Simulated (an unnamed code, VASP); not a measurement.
One calculation of ZrAl3B3N, two programs

```
CELL_PARAMETERS angstrom
5.17924 0.00000 0.00000
-2.58962 4.48535 0.00000
0.00000 0.00000 4.64204
ATOMIC_POSITIONS crystal
Zr 0.00000 0.00000 0.50000
Al 0.50000 0.00000 0.00000
Al 0.00000 0.50000 0.00000
Al 0.50000 0.50000 0.00000
B 0.50000 0.00000 0.50000
B 0.00000 0.50000 0.50000
B 0.50000 0.50000 0.50000
N 0.00000 0.00000 0.00000
```

Alike in both runs: task relaxation of cell and atoms; functional PBE; k mesh 3 × 3 × 3; occupations gaussian, width 0.15 eV; no spin polarisation.

|  | VASP | unnamed code |
| --- | --- | --- |
| version | VASP 6.6.1 | unnamed code |
| potentials or method | VASP PAW PBE potentials, release 64 (Zr_sv, Al, B, N) | scalar-relativistic, plane waves, PAW |
| plane-wave cutoff (eV) | 600 | 420 |
| valence electrons in the cell | 35 | 35 |

|  | VASP | unnamed code | unnamed code less VASP |
| --- | --- | --- | --- |
| gap on the k mesh at the Fermi level, each at its own relaxed structure (eV) | none | none | - |
| relaxed volume (Å³/atom) | 12.63 | 12.64 | +0.013 |
| relaxed length of the cell vector where the two differ most in proportion (Å) | 5.224 | 5.227 | +0.0033 |

A gap of «none» marks a metal or a gap that the smearing closes.

The k mesh is coarse, so the values compare programs but aren't converged.

Time and hardware:

|  | VASP | unnamed code |
| --- | --- | --- |
| wall time | not given | 24 s |
| run on | 1 core | 1 thread |
| processor | Intel Xeon 8481C | Intel Xeon at 2.5 GHz (Skylake/Cascade Lake) |
| launch command | `mpirun -np 1 vasp_std > vasp.out` | `dft run input.yaml --threads 1 --pin off --max-ram 2560MiB --backend cpu --events-out ev --progress --plain --runs-dir out` |

Each run was timed once on a shared host, so it is rough. The unnamed code's time covers its whole relaxation, of 6 steps. The unnamed code was a development build. These times show the scale of the cost.
